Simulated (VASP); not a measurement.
# TiPt3 in VASP: further runs

The runs below take TiPt3 through single point, with PBEsol.

All numbers are computed with VASP 6.6.1; they aren't measurements. Logs are shortened: lines on timing, memory, paths and dates and some standing lists are left out, and cuts for length are marked.

## Step 1: The cell of the first run

The structure is tetragonal, space group P4/mmm (No. 123). The conventional cell has a = 3.841 Å, b = 3.841 Å, c = 3.963 Å, α = 90.00°, β = 90.00°, γ = 90.00°. Within 3.6 Å of Ti (site symmetry 4/mmm) lie 12 Pt at 2.72 to 2.76 Å. Within 3.6 Å of Pt (site symmetry mmm) lie 8 Pt at 2.72 to 2.76 Å and 4 Ti at 2.76 Å. Pt (site symmetry 4/mmm) has 4 Ti at 2.72 Å and 8 Pt at 2.76 Å within 3.6 Å.

## Step 2: Single point, PBEsol (biaxial strain in the a-b plane: -1.5 %, then relaxed in part)

Input file INCAR:

```
  PREC = Accurate
  ENCUT = 520
  EDIFF = 1E-6
  ISMEAR = 0
  SIGMA = 0.1
  LREAL = False
  LASPH = True
  NELM = 80
  ALGO = Fast
  ISIF = 2
  LWAVE = False
  LCHARG = False
  GGA = PS
  NBANDS = 29
```

Input file KPOINTS:

```
Automatic mesh
0
Gamma
  14 14 14
```

Input file POSCAR:

```
TiPt3
1.0
    3.8408634193      0.0000000000      0.0000000000
    0.0000000000      3.8408634193      0.0000000000
    0.0000000000      0.0000000000      3.9627814028
Ti Pt
1 3
Direct
    0.0000000000      0.0000000000      0.0000000000
    0.0000000000      0.5000000000      0.5000000000
    0.5000000000      0.0000000000      0.5000000000
    0.5000000000      0.5000000000      0.0000000000
```

Potentials or basis: VASP PAW PBE potentials, release 64 (Ti_sv, Pt).

Started as:

```console
$ cat potpaw_PBE.64/Ti_sv/POTCAR potpaw_PBE.64/Pt/POTCAR > POTCAR
$ mpirun -np 1 vasp_std > vasp.out
```

OUTCAR:

```text
PREC = Accurate
   ENCUT = 520
   EDIFF = 1E-6
   ISMEAR = 0
   LREAL = False
   LASPH = True
   NELM = 80
   ISIF = 2
   GGA = PS

 ion  position               nearest neighbor table
   1  0.000  0.000  0.000-   4 2.72   4 2.72   4 2.72   4 2.72   3 2.76   2 2.76   3 2.76   2 2.76
                             3 2.76   2 2.76   3 2.76   2 2.76
   2  0.000  0.500  0.500-   3 2.72   3 2.72   3 2.72   3 2.72   4 2.76   1 2.76   1 2.76   1 2.76
                             4 2.76   4 2.76   4 2.76   1 2.76
   3  0.500  0.000  0.500-   2 2.72   2 2.72   2 2.72   2 2.72   4 2.76   1 2.76   4 2.76   4 2.76
                             1 2.76   4 2.76   1 2.76   1 2.76
   4  0.500  0.500  0.000-   1 2.72   1 2.72   1 2.72   1 2.72   3 2.76   2 2.76   3 2.76   3 2.76
                             3 2.76   2 2.76   2 2.76   2 2.76

  LATTYP: Found a simple tetragonal cell.
 ALAT       =     3.8408634193
 C/A-ratio  =     1.0317423376

  Lattice vectors:

 A1 = (   3.8408634193,   0.0000000000,   0.0000000000)
 A2 = (   0.0000000000,   3.8408634193,   0.0000000000)
 A3 = (   0.0000000000,   0.0000000000,   3.9627814028)

Analysis of symmetry for initial positions (statically):
=====================================================================
 Subroutine PRICEL returns:
 Original cell was already a primitive cell.

 Routine SETGRP: Setting up the symmetry group for a
 simple tetragonal supercell.

 Subroutine GETGRP returns: Found 16 space group operations
 (whereof 16 operations were pure point group operations)
 out of a pool of 16 trial point group operations.

The static configuration has the point symmetry D_4h.

Analysis of symmetry for dynamics (positions and initial velocities):
=====================================================================
 Subroutine PRICEL returns:
 Original cell was already a primitive cell.

 Routine SETGRP: Setting up the symmetry group for a
 simple tetragonal supercell.

 Subroutine GETGRP returns: Found 16 space group operations
 (whereof 16 operations were pure point group operations)
 out of a pool of 16 trial point group operations.

The dynamic configuration has the point symmetry D_4h.

 Subroutine INISYM returns: Found 16 space group operations
 (whereof 16 operations are pure point group operations),
 and found     1 'primitive' translations

----------------------------------------------------------------------------------------

                                     Primitive cell

  volume of cell :      58.4599

  direct lattice vectors                    reciprocal lattice vectors
     3.840863419  0.000000000  0.000000000     0.260358125  0.000000000  0.000000000
     0.000000000  3.840863419  0.000000000     0.000000000  0.260358125  0.000000000
     0.000000000  0.000000000  3.962781403     0.000000000  0.000000000  0.252348010

  length of vectors
     3.840863419  3.840863419  3.962781403     0.260358125  0.260358125  0.252348010

  position of ions in fractional coordinates (direct lattice)
     0.000000000  0.000000000  0.000000000
     0.000000000  0.500000000  0.500000000
     0.500000000  0.000000000  0.500000000
     0.500000000  0.500000000  0.000000000

  ion indices of the primitive-cell ions
   primitive index   ion index
                 1           1
                 2           2
                 3           3
                 4           4

----------------------------------------------------------------------------------------

 KPOINTS: Automatic mesh

Automatic generation of k-mesh.
 Grid dimensions read from file:
 generate k-points for:   14   14   14

 Generating k-lattice:

  Cartesian coordinates                     Fractional coordinates (reciprocal lattice)
     0.018597009  0.000000000  0.000000000     0.071428571  0.000000000  0.000000000
     0.000000000  0.018597009  0.000000000     0.000000000  0.071428571  0.000000000
     0.000000000  0.000000000  0.018024858     0.000000000  0.000000000  0.071428571

  Length of vectors
     0.018597009  0.018597009  0.018024858

  Shift w.r.t. Gamma in fractional coordinates (k-lattice)
     0.000000000  0.000000000  0.000000000

 Subroutine IBZKPT returns following result:
 ===========================================

 Found    288 irreducible k-points:

 Following reciprocal coordinates:
            Coordinates               Weight
  0.000000  0.000000  0.000000      1.000000
  0.071429  0.000000  0.000000      4.000000
  0.142857  0.000000  0.000000      4.000000
  0.214286  0.000000  0.000000      4.000000
  0.285714  0.000000  0.000000      4.000000
  0.357143  0.000000  0.000000      4.000000
[... 16 lines left out ...]
  0.285714  0.214286  0.000000      8.000000
  0.357143  0.214286  0.000000      8.000000
 [... further k-points ...]
   k-points           NKPTS =    288   k-points in BZ     NKDIM =    288   number of bands    NBANDS=     29
   number of dos      NEDOS =    301   number of ions     NIONS =      4
   total plane-waves  NPLWV =  27000
   dimension x,y,z NGX =    30 NGY =   30 NGZ =   30
   dimension x,y,z NGXF=    60 NGYF=   60 NGZF=   60
   ions per type =               1   3
   NGX,Y,Z   is equivalent  to a cutoff of  12.99, 12.99, 12.59 a.u.
   NGXF,Y,Z  is equivalent  to a cutoff of  25.97, 25.97, 25.17 a.u.
 SYSTEM =  unknown system
   PREC   = accura    normal or accurate (medium, high low for compatibility)
   ISTART =      0    job   : 0-new  1-cont  2-samecut
   ICHARG =      2    charge: 1-file 2-atom 10-const
   ISPIN  =      1    spin polarized calculation?
   LNONCOLLINEAR =      F non collinear calculations
   LSORBIT =      F    spin-orbit coupling
   LASPH  =      T    aspherical Exc in radial PAW
   ENCUT  =  520.0 eV  38.22 Ry    6.18 a.u.   7.14  7.14  7.37*2*pi/ulx,y,z
   NELM   =     80;   NELMIN=  2; NELMDL= -5     # of ELM steps
   EDIFF  = 0.1E-05   stopping-criterion for ELM
   LREAL  =      F    real-space projection
   EDIFFG = 0.1E-04   stopping-criterion for IOM
   NSW    =      0    number of steps for IOM
   IBRION =     -1    ionic relax: 0-MD 1-quasi-New 2-CG
   NFREE  =      0    steps in history (QN), initial steepest desc. (CG)
   ISIF   =      2    stress and relaxation
   ISYM   =      2    0-nonsym 1-usesym 2-fastsym
   POTIM  = 0.5000    time-step for ionic-motion
   TEBEG  =    0.0;   TEEND  =   0.0 temperature during run
   PSTRESS=    0.0 pullay stress
   NELECT =      42.0000    total number of electrons
   NUPDOWN=      -1.0000    fix difference up-down
   EMIN   =  10.00;   EMAX   =-10.00  energy-range for DOS
   EFERMI =   0.00;   METHOD = LEGACY
   ISMEAR =     0;   SIGMA  =   0.10  broadening in eV -4-tet -1-fermi 0-gaus
   EFERMI_NEDOS =   21; number of points for ismear=-14 and -15
   IALGO  =     68    algorithm
   IMIX   =      4    mixing-type and parameters
     AMIX     =   0.40;   BMIX     =  1.00
     AMIX_MAG =   1.60;   BMIX_MAG =  1.00
  volume/ion in A,a.u.               =      14.61        98.63
  Fermi-wavevector in a.u.,A,eV,Ry     =   1.466241  2.770793 29.250651  2.149862
  Thomas-Fermi vector in A             =   2.582002
   LORBIT       =      0    0 simple, 1 ext, 2 COOP (PROOUT), +10 PAW based schemes
   GGA     = PS    functional components
   LHFCALC =     F    Hartree Fock is set to
   AEXX    =    0.0000 exact exchange contribution
   IVDW    =     0    specifies the selected vdW correction
   LEPSILON=     F    determine dielectric tensor
   LRPA    =     F    only Hartree local field effects (RPA)
 non-spin polarized calculation
 RMM-DIIS sequential band-by-band and
 Gauss-broadening in eV      SIGMA  =   0.10
  energy-cutoff  :      520.00
  volume of cell :       58.46
 maximum number of plane-waves:      1592
 NGX is ok and might be reduce to    30

 number of electron      42.0000001 magnetization

 Free energy of the ion-electron system (eV)
  ---------------------------------------------------
  ext. energy  EPLUGINS =         0.00000000
  ---------------------------------------------------
  free energy    TOTEN  =       -32.72918427 eV

  energy without entropy =      -32.72356493  energy(sigma->0) =      -32.72637460

 E-fermi :  11.9275     XC(G=0): -13.4942

 val. band max:       11.9227205418   @ k =   0.5000   0.1429   0.0714
 cond. band min:      11.9343724565   @ k =   0.5000   0.1429   0.1429
 fundamental gap:      0.0116519147
 Fermi energy:        11.9274514141

 k-point     1 :       0.0000    0.0000    0.0000
  band No.  band energies     occupation
      1     -46.0100      2.00000
      2     -22.3381      2.00000
      3     -22.3330      2.00000
      4     -22.3330      2.00000
      5       1.5189      2.00000
      6       4.3443      2.00000
[... 21 lines left out ...]
     28      14.1334      0.00000
     29      20.1539      0.00000

 k-point     2 :       0.0714    0.0000    0.0000
  band No.  band energies     occupation
      1     -46.0099      2.00000
      2     -22.3383      2.00000
      3     -22.3347      2.00000
      4     -22.3333      2.00000
      5       1.5895      2.00000
      6       4.3904      2.00000
[... 21 lines left out ...]
     28      14.6222      0.00000
     29      20.0808      0.00000

 k-point     3 :       0.1429    0.0000    0.0000
  band No.  band energies     occupation
      1     -46.0095      2.00000
      2     -22.3395      2.00000
      3     -22.3390      2.00000
      4     -22.3341      2.00000
      5       1.7985      2.00000
      6       4.5240      2.00000
[... 21 lines left out ...]
     28      15.4964      0.00000
     29      19.8006      0.00000

 k-point     4 :       0.2143    0.0000    0.0000
  band No.  band energies     occupation
      1     -46.0091      2.00000
      2     -22.3464      2.00000
      3     -22.3399      2.00000
      4     -22.3353      2.00000
      5       2.1361      2.00000
      6       4.7278      2.00000
[... 21 lines left out ...]
     28      16.4679      0.00000
     29      19.4162      0.00000

 k-point     5 :       0.2857    0.0000    0.0000
  band No.  band energies     occupation
      1     -46.0086      2.00000
      2     -22.3541      2.00000
      3     -22.3409      2.00000
      4     -22.3367      2.00000
      5       2.5821      2.00000
      6       4.9517      2.00000
[... 21 lines left out ...]
     28      17.4653      0.00000
     29      19.0556      0.00000
[... 510 lines left out ...]
     28      18.6613      0.00000
     29      20.1558      0.00000

 k-point    22 :       0.2143    0.2143    0.0000
  band No.  band energies     occupation
      1     -46.0084      2.00000
      2     -22.3500      2.00000
      3     -22.3425      2.00000
      4     -22.3416      2.00000
      5       2.6964      2.00000
      6       5.0927      2.00000
[... 21 lines left out ...]
     28      17.4886      0.00000
     29      18.8146      0.00000

 k-point    23 :       0.2857    0.2143    0.0000
  band No.  band energies     occupation
      1     -46.0081      2.00000
      2     -22.3543      2.00000
      3     -22.3445      2.00000
      4     -22.3426      2.00000
      5       3.1032      2.00000
      6       5.3322      2.00000
[... 21 lines left out ...]
     28      18.2960      0.00000
     29      18.3244      0.00000

 k-point    24 :       0.3571    0.2143    0.0000
  band No.  band energies     occupation
      1     -46.0077      2.00000
      2     -22.3588      2.00000
      3     -22.3455      2.00000
      4     -22.3435      2.00000
      5       3.5792      2.00000
      6       5.4744      2.00000
[... 21 lines left out ...]
     28      17.9146      0.00000
     29      19.2052      0.00000

 [... further k-points ...]
[... 5 lines left out ...]
  --------------------------------------------------------------------------------------
  -------------------------------------------------------------------------------------
  Total        2.1028591      2.1028591     -0.1069195      0.0000000      0.0000000     -0.0000000
  in kB       57.6318975     57.6318975     -2.9302849      0.0000000      0.0000000     -0.0000000
  external PRESSURE =      37.4445034 kB  Pullay stress =       0.0000000 kB

 VOLUME and BASIS-vectors are now :
 -----------------------------------------------------------------------------
  energy-cutoff  :      520.00
  volume of cell :       58.46
      direct lattice vectors                 reciprocal lattice vectors
     3.840863419  0.000000000  0.000000000     0.260358125  0.000000000  0.000000000
     0.000000000  3.840863419  0.000000000     0.000000000  0.260358125  0.000000000
     0.000000000  0.000000000  3.962781403     0.000000000  0.000000000  0.252348010

 POSITION                                       TOTAL-FORCE (eV/Angst)
 -----------------------------------------------------------------------------------
      0.00000      0.00000      0.00000         0.000000      0.000000      0.000000
      0.00000      1.92043      1.98139         0.000000      0.000000      0.000000
      1.92043      0.00000      1.98139         0.000000      0.000000      0.000000
      1.92043      1.92043      0.00000         0.000000      0.000000      0.000000
 -----------------------------------------------------------------------------------
    total drift:                                0.000000      0.000000     -0.000000

  FREE ENERGIE OF THE ION-ELECTRON SYSTEM (eV)
  ---------------------------------------------------
  free  energy   TOTEN  =       -32.7291842675 eV

  energy  without entropy=      -32.7235649296  energy(sigma->0) =      -32.72637460
```

It took 33 min on 1 thread of Intel Xeon 8259CL, shared host; peak memory 0.51 GiB.

What came out:

```yaml
Free_energy: -32.7292 eV
Pressure: 3.7 GPa
Band_gap_on_the_k_mesh: zero (bands 21 and 22 overlap by 1.55 eV)
```

Caveat: the cell differs from its parent crystal (biaxial strain in the a-b plane: -1.5 %, then relaxed in part); the stress differs along the axes, from -0 to 6 GPa; the PAW data sets were made with another functional, which shifts forces and pressure a little; spin-orbit coupling is left out, which moves the levels of the heavy elements.

## Step 3: Single point, PBEsol

This run uses another cell than the first one, of 14.80 Å³/atom.

Input file INCAR:

```
SYSTEM = TiPt3
PREC     = Accurate       ! precision mode
ENCUT    = 550            ! plane-wave cutoff, eV
EDIFF    = 1E-6           ! SCF threshold, eV
ISMEAR   = 0              ! smearing method
SIGMA    = 0.1            ! smearing width, eV
LREAL    = .FALSE.        ! projectors in reciprocal space
LASPH    = .TRUE.         ! aspherical terms in the spheres
NELM     = 300            ! most SCF steps
ALGO     = All            ! electronic algorithm
ISIF     = 2              ! what is computed and relaxed
LWAVE    = .FALSE.        ! write WAVECAR
LCHARG   = .FALSE.        ! write CHGCAR
GGA      = PS             ! functional
NBANDS   = 29             ! bands
GGA_COMPAT= .FALSE.      
ISEARCH  = 1            
KPAR     = 4
```

Input file KPOINTS:

```
regular mesh
0
G
  12 12 12
  0 0 0
```

Input file POSCAR:

```
TiPt3
1.0
    3.8970000000      0.0000000000      0.0000000000
    0.0000000000      3.8970000000      0.0000000000
    0.0000000000      0.0000000000      3.8970000000
Ti Pt
1 3
Direct
    0.0000000000      0.0000000000      0.0000000000
    0.0000000000      0.5000000000      0.5000000000
    0.5000000000      0.0000000000      0.5000000000
    0.5000000000      0.5000000000      0.0000000000
```

Potentials or basis: VASP PAW PBE potentials, release 64 (Ti_sv, Pt).

Started as:

```console
$ cat potpaw_PBE.64/Ti_sv/POTCAR potpaw_PBE.64/Pt/POTCAR > POTCAR
$ mpirun -np 4 vasp_std > vasp.out
```

Wall time 34 s (4 MPI ranks of AMD EPYC 9R45 (Zen 5), shared host); peak memory 0.37 GiB.

Results (log left out):

```yaml
Free_energy: -32.7615 eV
Pressure: 0.2 GPa
Band_gap_on_the_k_mesh: zero (bands 21 and 22 overlap by 1.85 eV)
```

Levels at points of the mesh, in eV from the Fermi level:
```
           k point  band 17  band 18  band 19  band 20  band 21  band 22  band 23  band 24  band 25  band 26
(0.00, 0.00, 0.00)    -0.50     0.06     0.06     0.06     1.42     1.42     1.56     1.56     1.56     2.06
(0.50, 0.00, 0.00)    -2.66    -2.66    -2.60    -1.35    -0.19    -0.19     0.07     0.47     0.78     2.03
(0.50, 0.50, 0.00)    -3.11    -3.11    -2.47    -2.29    -2.26     0.23     0.23     0.37     1.51     1.51
(0.50, 0.50, 0.50)    -1.02    -0.72    -0.72    -0.72    -0.43    -0.43    -0.43     1.23     1.23     1.23
```

Caveat: the PAW data sets were made with another functional, which shifts forces and pressure a little; spin-orbit coupling is left out, which moves the levels of the heavy elements.

The gap in the log of VASP goes by the Fermi energy; the results here count the filled bands.